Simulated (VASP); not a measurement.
# CsGe3Cl (Pm-3m) in VASP: notebook

Runs on CsGe3Cl. Level: PBE. Tasks: relaxation of cell and atoms, single point.

Everything below comes from runs of VASP 6.6.1. Logs are shortened: lines on timing, memory, paths and dates and some standing lists are left out, and cuts for length are marked.

**1. The cell of the first run**

It takes space group Pm-3m (No. 221, cubic). The conventional cell has a = 5.070 Å, b = 5.070 Å, c = 5.070 Å, α = 90.00°, β = 90.00°, γ = 90.00°. Cs (site symmetry m-3m) has 12 Ge at 3.58 Å and 8 Cl at 4.39 Å within 4.7 Å. Within 3.3 Å of Ge (site symmetry 4/mmm) lie 2 Cl at 2.53 Å. Cl (site symmetry m-3m) has 6 Ge at 2.53 Å within 3.3 Å.

The cell was generated, and may not be a known phase.

**2. Relaxation of cell and atoms, PBE**

Input file INCAR:

```
PREC = Accurate
ENCUT = 600
EDIFF = 1E-6
ISMEAR = 0
SIGMA = 0.1
LREAL = False
LASPH = True
NELM = 60
ALGO = Normal
ISIF = 3
LWAVE = False
LCHARG = False
GGA = PE
IBRION = 2
NSW = 90
EDIFFG = -0.04
```

Input file KPOINTS:

```
regular mesh
0
Gamma
  4 4 4
```

Input file POSCAR:

```
CsGe3Cl
1.0
    5.0697945000      0.0000000000      0.0000000000
    0.0000000000      5.0697945000      0.0000000000
    0.0000000000      0.0000000000      5.0697945000
Cs Ge Cl
1 3 1
Direct
    0.0000000000      0.0000000000      0.0000000000
    0.0000000000      0.5000000000      0.5000000000
    0.5000000000      0.0000000000      0.5000000000
    0.5000000000      0.5000000000      0.0000000000
    0.5000000000      0.5000000000      0.5000000000
```

Potentials or basis: VASP PAW PBE potentials, release 64 (Cs_sv, Ge_d, Cl).

On the command line:

```bash
> cat potpaw_PBE.64/Cs_sv/POTCAR potpaw_PBE.64/Ge_d/POTCAR potpaw_PBE.64/Cl/POTCAR > POTCAR
> mpirun -np 1 vasp_std > vasp.out
```

OUTCAR:

```text
PREC = Accurate
   ENCUT = 600
   EDIFF = 1E-6
   ISMEAR = 0
   LREAL = False
   LASPH = True
   NELM = 60
   ISIF = 3
   GGA = PE
   IBRION = 2
   NSW = 90
   EDIFFG = -0.04

 ion  position               nearest neighbor table
   1  0.000  0.000  0.000-
   2  0.000  0.500  0.500-   5 2.53   5 2.53
   3  0.500  0.000  0.500-   5 2.53   5 2.53
   4  0.500  0.500  0.000-   5 2.53   5 2.53
   5  0.500  0.500  0.500-   2 2.53   3 2.53   4 2.53   4 2.53   3 2.53   2 2.53

  LATTYP: Found a simple cubic cell.
 ALAT       =     5.0697945000

  Lattice vectors:

 A1 = (   5.0697945000,   0.0000000000,   0.0000000000)
 A2 = (   0.0000000000,   5.0697945000,   0.0000000000)
 A3 = (   0.0000000000,   0.0000000000,   5.0697945000)

Analysis of symmetry for initial positions (statically):
=====================================================================
 Subroutine PRICEL returns:
 Original cell was already a primitive cell.

 Routine SETGRP: Setting up the symmetry group for a
 simple cubic supercell.

 Subroutine GETGRP returns: Found 48 space group operations
 (whereof 48 operations were pure point group operations)
 out of a pool of 48 trial point group operations.

The static configuration has the point symmetry O_h .

Analysis of symmetry for dynamics (positions and initial velocities):
=====================================================================
 Subroutine PRICEL returns:
 Original cell was already a primitive cell.

 Routine SETGRP: Setting up the symmetry group for a
 simple cubic supercell.

 Subroutine GETGRP returns: Found 48 space group operations
 (whereof 48 operations were pure point group operations)
 out of a pool of 48 trial point group operations.

The dynamic configuration has the point symmetry O_h .

 Subroutine INISYM returns: Found 48 space group operations
 (whereof 48 operations are pure point group operations),
 and found     1 'primitive' translations

----------------------------------------------------------------------------------------

                                     Primitive cell

  volume of cell :     130.3080

[... 62 lines left out ...]
   number of dos      NEDOS =    301   number of ions     NIONS =      5
   total plane-waves  NPLWV =  74088
   dimension x,y,z NGX =    42 NGY =   42 NGZ =   42
   dimension x,y,z NGXF=    84 NGYF=   84 NGZF=   84
   ions per type =               1   3   1
   NGX,Y,Z   is equivalent  to a cutoff of  13.77, 13.77, 13.77 a.u.
   NGXF,Y,Z  is equivalent  to a cutoff of  27.54, 27.54, 27.54 a.u.
 SYSTEM =  unknown system
   PREC   = accura    normal or accurate (medium, high low for compatibility)
   ISTART =      0    job   : 0-new  1-cont  2-samecut
   ICHARG =      2    charge: 1-file 2-atom 10-const
   ISPIN  =      1    spin polarized calculation?
   LNONCOLLINEAR =      F non collinear calculations
   LSORBIT =      F    spin-orbit coupling
   LASPH  =      T    aspherical Exc in radial PAW
   ENCUT  =  600.0 eV  44.10 Ry    6.64 a.u.  10.13 10.13 10.13*2*pi/ulx,y,z
   NELM   =     60;   NELMIN=  2; NELMDL= -5     # of ELM steps
   EDIFF  = 0.1E-05   stopping-criterion for ELM
   LREAL  =      F    real-space projection
   EDIFFG = -.4E-01   stopping-criterion for IOM
   NSW    =     90    number of steps for IOM
   IBRION =      2    ionic relax: 0-MD 1-quasi-New 2-CG
   NFREE  =      1    steps in history (QN), initial steepest desc. (CG)
   ISIF   =      3    stress and relaxation
   ISYM   =      2    0-nonsym 1-usesym 2-fastsym
   POTIM  = 0.5000    time-step for ionic-motion
   TEBEG  =    0.0;   TEEND  =   0.0 temperature during run
   PSTRESS=    0.0 pullay stress
   NELECT =      58.0000    total number of electrons
   NUPDOWN=      -1.0000    fix difference up-down
   EMIN   =  10.00;   EMAX   =-10.00  energy-range for DOS
   EFERMI =   0.00;   METHOD = LEGACY
   ISMEAR =     0;   SIGMA  =   0.10  broadening in eV -4-tet -1-fermi 0-gaus
   EFERMI_NEDOS =   21; number of points for ismear=-14 and -15
   IALGO  =     38    algorithm
   IMIX   =      4    mixing-type and parameters
     AMIX     =   0.40;   BMIX     =  1.00
     AMIX_MAG =   1.60;   BMIX_MAG =  1.00
  volume/ion in A,a.u.               =      26.06       175.87
  Fermi-wavevector in a.u.,A,eV,Ry     =   1.249953  2.362069 21.257517  1.562383
  Thomas-Fermi vector in A             =   2.383970
   LORBIT       =      0    0 simple, 1 ext, 2 COOP (PROOUT), +10 PAW based schemes
   GGA     = PE    functional components
   LHFCALC =     F    Hartree Fock is set to
   AEXX    =    0.0000 exact exchange contribution
   IVDW    =     0    specifies the selected vdW correction
   LEPSILON=     F    determine dielectric tensor
   LRPA    =     F    only Hartree local field effects (RPA)
 conjugate gradient relaxation of ions
 non-spin polarized calculation
 Gauss-broadening in eV      SIGMA  =   0.10
  energy-cutoff  :      600.00
  volume of cell :      130.31
 maximum number of plane-waves:      4388
 NGX is ok and might be reduce to    42

--------------------------------------- Ionic step        1  -------------------------------------------

 number of electron      58.0000046 magnetization

 Free energy of the ion-electron system (eV)
  ---------------------------------------------------
  ext. energy  EPLUGINS =         0.00000000
  ---------------------------------------------------
  free energy    TOTEN  =       -12.79800642 eV

  energy without entropy =      -12.76139244  energy(sigma->0) =      -12.77969943

------------------------ aborting loop because EDIFF is reached ----------------------------------------

  FORCE on cell =-STRESS in cart. coord.  units (eV):
  Direction    XX          YY          ZZ          XY          YZ          ZX
  --------------------------------------------------------------------------------------
  -------------------------------------------------------------------------------------
  Total        4.6597530      4.6597530      4.6597530      0.0000000      0.0000000      0.0000000
  in kB       57.2931117     57.2931117     57.2931117      0.0000000      0.0000000      0.0000000
  external PRESSURE =      57.2931117 kB  Pullay stress =       0.0000000 kB
[... 104 lines left out ...]
--------------------------------------- Ionic step        4  -------------------------------------------

 number of electron      57.9999993 magnetization

 Free energy of the ion-electron system (eV)
  ---------------------------------------------------
  ext. energy  EPLUGINS =         0.00000000
  ---------------------------------------------------
  free energy    TOTEN  =       -13.17697597 eV

  energy without entropy =      -13.12622098  energy(sigma->0) =      -13.15159847

 E-fermi :   3.0331     XC(G=0):  -8.8932

 val. band max:        3.0259782086   @ k =   0.2500   0.2500   0.0000
 cond. band min:       3.0974803701   @ k =   0.5000   0.5000   0.2500
 fundamental gap:      0.0715021615
 Fermi energy:         3.0330939837

 k-point     1 :       0.0000    0.0000    0.0000
  band No.  band energies     occupation
      1     -22.1727      2.00000
      2     -22.1513      2.00000
      3     -22.1513      2.00000
      4     -22.1060      2.00000
      5     -22.1060      2.00000
      6     -22.1060      2.00000
[... 391 lines left out ...]
  FREE ENERGIE OF THE ION-ELECTRON SYSTEM (eV)
  ---------------------------------------------------
  free  energy   TOTEN  =       -13.1769759679 eV

  energy  without entropy=      -13.1262209752  energy(sigma->0) =      -13.15159847

 reached required accuracy - stopping structural energy minimisation
```

Wall time 3 min (1 thread of AMD EPYC 7R43 (Zen 3), shared host); peak memory 0.25 GiB.

What came out:

```
Free energy                           : -13.1770 eV
Relaxed volume                        : 31.21 Å³/atom
Relaxed cell                          : a = 5.384 Å, b = 5.384 Å, c = 5.384 Å, α = 90.00°, β = 90.00°, γ = 90.00°
Space group after relaxing (to 0.1 Å) : Pm-3m (No. 221)
Energy gained by relaxing             : 75.8 meV/atom
Ionic steps                           : 4
Pressure after relaxing               : -0.1 GPa
Band gap on the k mesh                : zero (bands 29 and 30 overlap by 0.73 eV)
```

Step by step:
```csv
step,energy change (eV),largest force (eV/Å),pressure (GPa),volume (Å³)
1,0.0000,0.0000,5.73,130.31
2,-0.3581,0.0000,1.07,148.69
3,-0.3768,0.0000,-0.23,157.74
4,-0.3790,0.0000,-0.11,156.05
```

Final structure:
```cif
data_structure
_symmetry_space_group_name_H-M 'P 1'
_symmetry_Int_Tables_number 1
_cell_length_a 5.3838
_cell_length_b 5.3838
_cell_length_c 5.3838
_cell_angle_alpha 90.000
_cell_angle_beta 90.000
_cell_angle_gamma 90.000
_cell_volume 156.05
loop_
_atom_site_label
_atom_site_type_symbol
_atom_site_fract_x
_atom_site_fract_y
_atom_site_fract_z
_atom_site_occupancy
Cs1 Cs 0.00000 0.00000 0.00000 1
Ge1 Ge 0.00000 0.50000 0.50000 1
Ge2 Ge 0.50000 0.00000 0.50000 1
Ge3 Ge 0.50000 0.50000 0.00000 1
Cl1 Cl 0.50000 0.50000 0.50000 1
```

Levels at points of the mesh, in eV from the Fermi level:
```tsv
k point	band 25	band 26	band 27	band 28	band 29	band 30	band 31	band 32	band 33	band 34
(0.00, 0.00, 0.00)	-6.72	-6.72	0.45	0.45	0.45	0.83	0.83	0.83	3.35	3.35
(0.50, 0.00, 0.00)	-6.73	-3.70	-0.41	-0.33	-0.03	-0.03	0.09	0.09	0.52	4.12
(0.50, 0.50, 0.00)	-3.61	-3.61	-2.28	-0.52	-0.52	0.08	0.34	0.34	0.97	2.33
(0.50, 0.50, 0.50)	-3.65	-3.65	-1.43	-1.43	-1.43	-0.28	1.03	1.03	2.53	2.53
```

Caveat: the volume moved by over 15 % at a fixed basis, so the end points are rough; spin-orbit coupling is left out, which moves the levels of the heavy elements.

**3. Single point, PBE**

Input file INCAR:

```
SYSTEM = CsGe3Cl
PREC = Accurate ; ENCUT = 520
EDIFF = 1E-6 ; ISMEAR = 0
SIGMA = 0.1 ; LREAL = .FALSE.
LASPH = .TRUE. ; NELM = 100
ALGO = Fast ; ISIF = 2
LWAVE = .FALSE. ; LCHARG = .TRUE.
GGA = PE ; LELF = .TRUE.
LVHAR = .TRUE. ; NBANDS = 37
```

Input file KPOINTS:

```
Automatic mesh
0
G
  4 4 4
  0 0 0
```

POSCAR is that of step 2.

Potentials or basis: VASP PAW PBE potentials, release 64 (Cs_sv, Ge_d, Cl).

On the command line:

```bash
> cat potpaw_PBE.64/Cs_sv/POTCAR potpaw_PBE.64/Ge_d/POTCAR potpaw_PBE.64/Cl/POTCAR > POTCAR
> mpirun -np 1 vasp_std > vasp.out
```

Run time: 55 s. Hardware: 1 thread of Oxide Virtual Turin-like, shared host; peak memory 0.21 GiB.

Results (log left out):

```
Free energy            : -12.7974 eV
Pressure               : 5.7 GPa
Band gap on the k mesh : zero (bands 29 and 30 overlap by 0.86 eV)
```

Levels at points of the mesh, in eV from the Fermi level:
| k point | band 26 | band 27 | band 28 | band 29 | band 30 | band 31 | band 32 | band 33 |
| --- | --- | --- | --- | --- | --- | --- | --- | --- |
| (0.00, 0.00, 0.00) | -7.29 | 0.78 | 0.78 | 0.78 | 0.97 | 0.97 | 0.97 | 3.38 |
| (0.50, 0.00, 0.00) | -3.47 | -0.61 | -0.25 | -0.08 | -0.08 | 0.06 | 0.06 | 0.65 |
| (0.50, 0.50, 0.00) | -3.24 | -2.78 | -0.83 | -0.83 | 0.29 | 0.59 | 0.59 | 0.98 |
| (0.50, 0.50, 0.50) | -3.38 | -1.52 | -1.52 | -1.52 | 0.06 | 1.05 | 1.05 | 3.17 |

Caveat: the cell stands under pressure; spin-orbit coupling is left out, which moves the levels of the heavy elements.

The gap in the log of VASP goes by the Fermi energy; the results here count the filled bands.